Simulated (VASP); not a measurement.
A run of VASP 6.6.1:

The input INCAR:

```
  PREC = Accurate
  ENCUT = 400
  EDIFF = 1E-6
  ISMEAR = 0
  SIGMA = 0.05
  LREAL = False
  LASPH = True
  NELM = 120
  ALGO = Normal
  ISIF = 2
  LWAVE = False
  LCHARG = True
  LELF = True
  LVHAR = True
  NBANDS = 84
  GGA_COMPAT = False
```

The input KPOINTS:

```
Automatic mesh
0
Gamma
  4 3 3
```

Contents of POSCAR:

```
Zn12H
1.0
    5.3200000000      0.0000000000      0.0000000000
   -3.9900000000      6.9108830000      0.0000000000
    0.0000000000      0.0000000000      4.9369600000
Zn H
12 1
Direct
   -0.0058181367      0.0083555169      0.0033062856
    0.1752309415      0.2172084233      0.5198948341
   -0.0050167058      0.3351085527      0.0410209927
    0.1758632396      0.5654524899      0.4740245009
   -0.0094101482      0.6807674215      0.0445725710
    0.1586478898      0.8828365348      0.5335828121
    0.4877856814      0.0006834148     -0.0038637137
    0.6530119779      0.2100550682      0.4713487652
    0.4853758066      0.3415356619      0.0333271892
    0.6540727427      0.5574721783      0.5121117044
    0.4981041519      0.6748524031     -0.0042538323
    0.6697205286      0.8941504291      0.5238209343
    0.8925696078      0.4022690009     -0.2748650992
```

Potentials or basis: VASP PAW LDA potentials, release 64 (Zn, H).

Launch:

```sh
$ cat potpaw_LDA.64/Zn/POTCAR potpaw_LDA.64/H/POTCAR > POTCAR
$ mpirun -np 1 vasp_std > vasp.out
```

Hardware: 1 thread of Oxide Virtual Turin-like Processor (shared host).

**Question.** Estimate the wall time of this run.

**Answer.** Wall time 4.9 min on 1 thread of Oxide Virtual Turin-like Processor, with other jobs on the host, peak memory 0.24 GiB. Counts: scf iterations 15, k points 19.
